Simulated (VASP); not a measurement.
# BaMg2Sb2As (P1) in VASP: single point with r2SCAN

Aim: the single point of BaMg2Sb2As with r2SCAN.

Everything below comes from runs of VASP 6.6.1. Logs are shortened: lines on timing, memory, paths and dates and some standing lists are left out, and cuts for length are marked.

**1. The cell of the first run**

The typed cell holds 6 atoms: a = 5.151 Å, b = 5.151 Å, c = 8.750 Å, α = 89.98°, β = 90.03°, γ = 59.91°.

**2. Single point, r2SCAN**

File POSCAR:

```
BaMg2Sb2As
1.0
    2.5723750000      4.4630370000     -0.0011250000
   -2.5721330000      4.4628970000      0.0006970000
   -0.0030930000     -0.0004190000      8.7496090000
Mg Sb Ba As
2 2 1 1
Direct
    0.3036210000      0.3628910000      0.6419010000
    0.6482060000      0.6790860000      0.3785460000
    0.3364290000      0.3329490000      0.2669040000
    0.6742110000      0.6549340000      0.7226170000
    0.0092180000      0.9886250000      0.0109230000
    0.1093380000      0.9384170000      0.3838950000
```

File INCAR.step1:

```
SYSTEM = BaMg2Sb2As
ALGO     = Normal         ! electronic algorithm
EDIFF    = 1E-5           ! SCF threshold, eV
ENCUT    = 580            ! plane-wave cutoff, eV
GGA      = PE             ! functional
GGA_COMPAT= .FALSE.      
ISMEAR   = -1             ! smearing method
LASPH    = .TRUE.         ! aspherical terms in the spheres
LCHARG   = .FALSE.        ! write CHGCAR
LREAL    = .FALSE.        ! projectors in reciprocal space
LWAVE    = .TRUE.         ! write WAVECAR
NBANDS   = 24             ! bands
NELM     = 120            ! most SCF steps
PREC     = Accurate       ! precision mode
SIGMA    = 0.1            ! smearing width, eV
```

File INCAR.step2:

```
SYSTEM = BaMg2Sb2As
ALGO     = Normal         ! electronic algorithm
EDIFF    = 1E-6           ! SCF threshold, eV
ENCUT    = 580            ! plane-wave cutoff, eV
GGA_COMPAT= .FALSE.      
ISIF     = 2              ! what is computed and relaxed
ISMEAR   = -1             ! smearing method
ISTART   = 1            
LASPH    = .TRUE.         ! aspherical terms in the spheres
LCHARG   = .TRUE.         ! write CHGCAR
LELF     = .TRUE.         ! ELF
LMIXTAU  = .TRUE.       
LREAL    = .FALSE.        ! projectors in reciprocal space
LVHAR    = .TRUE.       
LWAVE    = .FALSE.        ! write WAVECAR
METAGGA  = R2SCAN         ! meta-GGA
NBANDS   = 24             ! bands
NELM     = 120            ! most SCF steps
PREC     = Accurate       ! precision mode
SIGMA    = 0.1            ! smearing width, eV
```

File KPOINTS:

```
Automatic mesh
0
Gamma
  4 4 2
  0.5 0.5 0
```

Potentials or basis: VASP PAW PBE potentials, release 64 (Mg, Sb, Ba_sv, As).

Run with:

```bash
cat potpaw_PBE.64/Mg/POTCAR potpaw_PBE.64/Sb/POTCAR potpaw_PBE.64/Ba_sv/POTCAR potpaw_PBE.64/As/POTCAR > POTCAR
cp INCAR.step1 INCAR
mpirun -np 1 vasp_std > vasp.out
cp INCAR.step2 INCAR
mpirun -np 1 vasp_std > vasp.out
```

OUTCAR:

```text
SYSTEM = BaMg2Sb2As
   EDIFF = 1E-6
   ENCUT = 580
   ISIF = 2
   ISMEAR = -1
   ISTART = 1
   LASPH = .TRUE.
   LREAL = .FALSE.
   METAGGA = R2SCAN
   NELM = 120
   PREC = Accurate

 ion  position               nearest neighbor table
   1  0.304  0.363  0.642-   4 2.90   4 3.05   4 3.23   3 3.29
   2  0.648  0.679  0.379-   6 2.40   4 3.01   3 3.07   3 3.10   3 3.22   6 3.26
   3  0.336  0.333  0.267-   6 2.91   6 2.99   2 3.07   2 3.10   2 3.22   1 3.29   5 3.68   5 3.74
                             5 3.74
   4  0.674  0.655  0.723-   1 2.90   2 3.01   1 3.05   1 3.23   5 3.89   5 3.90   5 3.91
   5  0.009  0.989  0.011-   6 3.29   3 3.68   3 3.74   3 3.74   4 3.89   4 3.90   4 3.91
   6  0.109  0.938  0.384-   2 2.40   3 2.91   3 2.99   2 3.26   5 3.29

  LATTYP: Found a triclinic cell.
 ALAT       =     5.1445083245
 B/A-ratio  =     1.0012716254
 C/A-ratio  =     1.7007669159
 COS(alpha) =     0.0002703399
 COS(beta)  =     0.0007076668
 COS(gamma) =     0.4993179114

  Lattice vectors:

 A1 = (   5.1445080000,   0.0001400000,  -0.0018220000)
 A2 = (   2.5721330000,  -4.4628970000,  -0.0006970000)
 A3 = (   0.0030930000,   0.0004190000,  -8.7496090000)

Analysis of symmetry for initial positions (statically):
=====================================================================
 Subroutine PRICEL returns:
 Original cell was already a primitive cell.

 Routine SETGRP: Setting up the symmetry group for a
 triclinic supercell.

 Subroutine GETGRP returns: Found  1 space group operations
 (whereof  1 operations were pure point group operations)
 out of a pool of  2 trial point group operations.

The static configuration has the point symmetry C_1 .

Analysis of symmetry for dynamics (positions and initial velocities):
=====================================================================
 Subroutine PRICEL returns:
 Original cell was already a primitive cell.

 Routine SETGRP: Setting up the symmetry group for a
 triclinic supercell.

 Subroutine GETGRP returns: Found  1 space group operations
 (whereof  1 operations were pure point group operations)
 out of a pool of  2 trial point group operations.

The dynamic configuration has the point symmetry C_1 .

 Subroutine INISYM returns: Found  1 space group operations
 (whereof  1 operations are pure point group operations),
 and found     1 'primitive' translations

----------------------------------------------------------------------------------------

                                     Primitive cell

  volume of cell :     200.8890

  direct lattice vectors                    reciprocal lattice vectors
     2.572375000  4.463037000 -0.001125000     0.194379025  0.112027827  0.000074078
    -2.572133000  4.462897000  0.000697000    -0.194385119  0.112038361 -0.000063350
    -0.003093000 -0.000419000  8.749609000     0.000040478  0.000005479  0.114290836

  length of vectors
     5.151292427  5.151050212  8.749609557     0.224351165  0.224361701  0.114290843

  position of ions in fractional coordinates (direct lattice)
     0.303621000  0.362891000  0.641901000
     0.648206000  0.679086000  0.378546000
     0.336429000  0.332949000  0.266904000
     0.674211000  0.654934000  0.722617000
     0.009218000  0.988625000  0.010923000
     0.109338000  0.938417000  0.383895000

  ion indices of the primitive-cell ions
   primitive index   ion index
                 1           1
                 2           2
                 3           3
                 4           4
                 5           5
                 6           6

----------------------------------------------------------------------------------------

 KPOINTS: Automatic mesh

Automatic generation of k-mesh.
 Grid dimensions read from file:
 generate k-points for:    4    4    2

 Generating k-lattice:

  Cartesian coordinates                     Fractional coordinates (reciprocal lattice)
     0.048594756  0.028006957  0.000018520     0.250000000 -0.000000000  0.000000000
    -0.048596280  0.028009590 -0.000015838    -0.000000000  0.250000000  0.000000000
     0.000020239  0.000002740  0.057145418     0.000000000 -0.000000000  0.500000000

  Length of vectors
     0.056087791  0.056090425  0.057145422

  Shift w.r.t. Gamma in fractional coordinates (k-lattice)
     0.500000000  0.500000000  0.000000000

 Subroutine IBZKPT returns following result:
 ===========================================

 Found     16 irreducible k-points:

 Following reciprocal coordinates:
            Coordinates               Weight
  0.125000  0.125000 -0.000000      2.000000
  0.375000  0.125000  0.000000      2.000000
 -0.375000  0.125000 -0.000000      2.000000
 -0.125000  0.125000 -0.000000      2.000000
  0.125000  0.375000  0.000000      2.000000
  0.375000  0.375000  0.000000      2.000000
[... 8 lines left out ...]
 -0.375000  0.375000  0.500000      2.000000
 -0.125000  0.375000  0.500000      2.000000
   k-points           NKPTS =     16   k-points in BZ     NKDIM =     16   number of bands    NBANDS=     24
   number of dos      NEDOS =    301   number of ions     NIONS =      6
   total plane-waves  NPLWV = 112000
   dimension x,y,z NGX =    40 NGY =   40 NGZ =   70
   dimension x,y,z NGXF=    80 NGYF=   80 NGZF=  140
   ions per type =               2   2   1   1
   NGX,Y,Z   is equivalent  to a cutoff of  12.91, 12.91, 13.30 a.u.
   NGXF,Y,Z  is equivalent  to a cutoff of  25.82, 25.82, 26.60 a.u.
 SYSTEM =  BaMg2Sb2As
   PREC   = accura    normal or accurate (medium, high low for compatibility)
   ISTART =      1    job   : 0-new  1-cont  2-samecut
   ICHARG =      0    charge: 1-file 2-atom 10-const
   ISPIN  =      1    spin polarized calculation?
   LNONCOLLINEAR =      F non collinear calculations
   LSORBIT =      F    spin-orbit coupling
   LASPH  =      T    aspherical Exc in radial PAW
   ENCUT  =  580.0 eV  42.63 Ry    6.53 a.u.  10.12 10.12 17.18*2*pi/ulx,y,z
   NELM   =    120;   NELMIN=  2; NELMDL=  0     # of ELM steps
   EDIFF  = 0.1E-05   stopping-criterion for ELM
   LREAL  =      F    real-space projection
   EDIFFG = 0.1E-04   stopping-criterion for IOM
   NSW    =      0    number of steps for IOM
   IBRION =     -1    ionic relax: 0-MD 1-quasi-New 2-CG
   NFREE  =      0    steps in history (QN), initial steepest desc. (CG)
   ISIF   =      2    stress and relaxation
   ISYM   =      2    0-nonsym 1-usesym 2-fastsym
   POTIM  = 0.5000    time-step for ionic-motion
   TEBEG  =    0.0;   TEEND  =   0.0 temperature during run
   PSTRESS=    0.0 pullay stress
   NELECT =      29.0000    total number of electrons
   NUPDOWN=      -1.0000    fix difference up-down
   EMIN   =  10.00;   EMAX   =-10.00  energy-range for DOS
   EFERMI =   0.00;   METHOD = LEGACY
   ISMEAR =    -1;   SIGMA  =   0.10  broadening in eV -4-tet -1-fermi 0-gaus
   EFERMI_NEDOS =   21; number of points for ismear=-14 and -15
   IALGO  =     38    algorithm
   IMIX   =      4    mixing-type and parameters
     AMIX     =   0.40;   BMIX     =  1.00
     AMIX_MAG =   1.60;   BMIX_MAG =  1.00
  volume/ion in A,a.u.               =      33.48       225.94
  Fermi-wavevector in a.u.,A,eV,Ry     =   0.858794  1.622885 10.034656  0.737526
  Thomas-Fermi vector in A             =   1.976052
   LORBIT       =      0    0 simple, 1 ext, 2 COOP (PROOUT), +10 PAW based schemes
   METAGGA = R2SCAN    functional components
   LHFCALC =     F    Hartree Fock is set to
   AEXX    =    0.0000 exact exchange contribution
   IVDW    =     0    specifies the selected vdW correction
   LEPSILON=     F    determine dielectric tensor
   LRPA    =     F    only Hartree local field effects (RPA)
 non-spin polarized calculation
  energy-cutoff  :      580.00
  volume of cell :      200.89
 maximum number of plane-waves:      6411
   NGX = 21   NGY = 21   NGZ = 35

 number of electron      29.0000000 magnetization

 Free energy of the ion-electron system (eV)
  ---------------------------------------------------
  ext. energy  EPLUGINS =         0.00000000
  ---------------------------------------------------
  free energy    TOTEN  =      -103.62957201 eV

  energy without entropy =     -103.56730802  energy(sigma->0) =     -103.59844002

 E-fermi :   3.4355     XC(G=0):  -8.7195

 val. band max:        3.4042604634   @ k =   0.1250   0.3750   0.0000
 cond. band min:       3.5091547313   @ k =   0.1250   0.1250  -0.0000
 fundamental gap:      0.1048942679
 Fermi energy:         3.4354682296

 k-point     1 :       0.1250    0.1250   -0.0000
  band No.  band energies     occupation
      1     -26.1931      2.00000
      2     -11.0200      2.00000
      3     -10.9869      2.00000
      4     -10.9343      2.00000
      5      -8.6451      2.00000
      6      -5.5513      2.00000
[... 16 lines left out ...]
     23       6.9665      0.00000
     24       7.7183      0.00000

 k-point     2 :       0.3750    0.1250    0.0000
  band No.  band energies     occupation
      1     -26.1905      2.00000
      2     -11.0647      2.00000
      3     -10.9777      2.00000
      4     -10.9474      2.00000
      5      -8.3802      2.00000
      6      -5.4163      2.00000
[... 16 lines left out ...]
     23       7.4120      0.00000
     24       7.8133      0.00000

 k-point     3 :      -0.3750    0.1250   -0.0000
  band No.  band energies     occupation
      1     -26.1894      2.00000
      2     -11.0908      2.00000
      3     -10.9642      2.00000
      4     -10.9544      2.00000
      5      -8.2451      2.00000
      6      -5.5040      2.00000
[... 16 lines left out ...]
     23       7.7357      0.00000
     24       8.2391      0.00000
[... 298 lines left out ...]
 k-point    15 :      -0.3750    0.3750    0.5000
  band No.  band energies     occupation
      1     -26.1889      2.00000
      2     -11.0551      2.00000
      3     -11.0030      2.00000
      4     -10.9574      2.00000
      5      -7.8522      2.00000
      6      -6.3660      2.00000
[... 16 lines left out ...]
     23       7.8655      0.00000
     24       8.0655      0.00000

 k-point    16 :      -0.1250    0.3750    0.5000
  band No.  band energies     occupation
      1     -26.1893      2.00000
      2     -11.0602      2.00000
      3     -10.9869      2.00000
      4     -10.9607      2.00000
      5      -7.9214      2.00000
      6      -6.3282      2.00000
[... 16 lines left out ...]
     23       7.8896      0.00000
     24       8.1222      0.00000

------------------------ aborting loop because EDIFF is reached ----------------------------------------

  FORCE on cell =-STRESS in cart. coord.  units (eV):
  Direction    XX          YY          ZZ          XY          YZ          ZX
  --------------------------------------------------------------------------------------
  -------------------------------------------------------------------------------------
  Total       -0.9351863     -4.7837657     -3.4004765      2.6972716      0.9951761      1.5971260
  in kB       -7.4585190    -38.1526204    -27.1202849     21.5119189      7.9369643     12.7377772
  external PRESSURE =     -24.2438081 kB  Pullay stress =       0.0000000 kB

 VOLUME and BASIS-vectors are now :
 -----------------------------------------------------------------------------
  energy-cutoff  :      580.00
  volume of cell :      200.89
      direct lattice vectors                 reciprocal lattice vectors
     2.572375000  4.463037000 -0.001125000     0.194379025  0.112027827  0.000074078
    -2.572133000  4.462897000  0.000697000    -0.194385119  0.112038361 -0.000063350
    -0.003093000 -0.000419000  8.749609000     0.000040478  0.000005479  0.114290836

 POSITION                                       TOTAL-FORCE (eV/Angst)
 -----------------------------------------------------------------------------------
     -0.15436      2.97435      5.61629         0.315346      0.061642     -0.091988
     -0.08044      5.92350      3.31187         1.552876      0.929930      0.600221
      0.00821      2.98730      2.33516        -0.735158     -0.432468      0.101961
      0.04751      5.93163      6.32231        -0.090933      0.087221      0.333469
     -2.51920      4.45327      0.09625        -0.091275      0.003640     -0.633917
     -2.13366      4.67588      3.35946        -0.950856     -0.649967     -0.309746
 -----------------------------------------------------------------------------------
    total drift:                                0.002940      0.001569     -0.001504

  FREE ENERGIE OF THE ION-ELECTRON SYSTEM (eV)
  ---------------------------------------------------
  free  energy   TOTEN  =      -103.6295720129 eV

  energy  without entropy=     -103.5673080206  energy(sigma->0) =     -103.59844002
```

Run time: 9.8 min. Hardware: 1 thread of Intel Xeon 8481C, shared host; peak memory 0.43 GiB.

What came out:

```yaml
Free_energy: -103.6296 eV
Pressure: -2.4 GPa
Largest_force: 1.907 eV/Å
Band_gap_on_the_k_mesh: zero (an odd number of electrons rules out a gap without spin polarisation)
```

Forces on the atoms (eV/Å):
```
Mg   0.315  0.062 -0.092
Mg   1.553  0.930  0.600
Sb  -0.735 -0.432  0.102
Sb  -0.091  0.087  0.333
Ba  -0.091  0.004 -0.634
As  -0.951 -0.650 -0.310
```

Caveat: the PAW data sets were made with another functional, which shifts forces and pressure a little; spin-orbit coupling is left out, which moves the levels of the heavy elements; an odd number of electrons without spin polarisation forces a metal; a magnetic or distorted state may lie lower.

The gap in the log of VASP goes by the Fermi energy; the results here count the filled bands.